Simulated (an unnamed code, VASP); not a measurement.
**Sc2Al: VASP beside the unnamed code**

Contents of INCAR:

```
SYSTEM = Sc2Al
PREC = Accurate
ENCUT = 520
EDIFF = 1E-6
ISMEAR = 0
SIGMA = 0.1
LREAL = .FALSE.
LASPH = .TRUE.
NELM = 100
ALGO = Fast
ISIF = 2
LWAVE = .FALSE.
LCHARG = .FALSE.
GGA = PS
NBANDS = 34
```

The input KPOINTS:

```
Automatic mesh
0
G
  6 6 4
  0 0 0
```

Contents of POSCAR:

```
Sc2Al
1.0
    4.8975982271     -0.0366055545     -0.0507007564
   -2.4805004536      4.2613745402      0.0154381728
   -0.0638490692     -0.0144138432      6.1747536439
Sc Al
4 2
Direct
    0.0011442837     -0.0220988435     -0.0005929822
    0.0200119774      0.0055233594      0.4920684052
    0.3284685611      0.6788900254      0.7567703594
    0.6601932642      0.3298386481      0.2615353841
    0.3262094397      0.6574383080      0.2443870971
    0.6627271114      0.3065041705      0.7347099420
```

Input for the unnamed code:

```yaml
crystal:
  lattice:
    - [4.8975982271, -0.0366055545, -0.0507007564]
    - [-2.4805004536, 4.2613745402, 0.0154381728]
    - [-0.0638490692, -0.0144138432, 6.1747536439]
  atoms:
    - { symbol: Sc, position: [0.0011442837, -0.0220988435, -0.0005929822] }
    - { symbol: Sc, position: [0.0200119774, 0.0055233594, 0.4920684052] }
    - { symbol: Sc, position: [0.3284685611, 0.6788900254, 0.7567703594] }
    - { symbol: Sc, position: [0.6601932642, 0.3298386481, 0.2615353841] }
    - { symbol: Al, position: [0.3262094397, 0.657438308, 0.2443870971] }
    - { symbol: Al, position: [0.6627271114, 0.3065041705, 0.734709942] }
basis:
  ecutwfc: 420
kpoints:
  mp_grid: { grid: [6, 6, 4] }
hamiltonian:
  xc: pbesol
scf:
  occupations: { method: gaussian, width: 0.1 }
output:
  forces: true
  stress: true
  eigenvalues: true
```

Change from the starting cell: kmesh displaced: [6, 6, 4] Gamma-centred.

Alike in both runs: task single point; functional PBEsol; k mesh 6 × 6 × 4; occupations gaussian, width 0.1 eV; no spin polarisation.

|  | VASP | unnamed code |
| --- | --- | --- |
| version | VASP 6.6.1 | unnamed code |
| potentials or method | VASP PAW PBE potentials, release 64 (Sc_sv, Al), cutoff 520 eV | scalar-relativistic, plane waves, PAW |
| valence electrons in the cell | 50 | 50 |

```csv
,VASP,unnamed code,unnamed code less VASP
gap on the k mesh at the Fermi level (eV),none,none,-
pressure (GPa),-1.6,-1.7,-0.10
"traceless stress, the component that is largest in VASP (GPa)",1.12,1.12,-0.001
rms of the force components (eV/Å),0.465,0.463,-0.0013
```

VASP's potentials were made for PBE, not for PBEsol. Atom by atom the forces differ by 0.002 eV/Å (rms over components). A gap of «none» marks a metal or a gap that the smearing closes.

Run times:

- unnamed code: 21 s of wall time on 1 thread of an Intel Xeon Platinum 8259CL (Skylake/Cascade Lake), started by `dft run input.yaml --threads 1 --pin off --max-ram 2560MiB --backend cpu --events-out ev --progress --plain --runs-dir out`.

Each run was timed once on a shared host, so it is rough. A run may also have computed things that aren't shown. The unnamed code was a development build. These times show the scale of the cost.
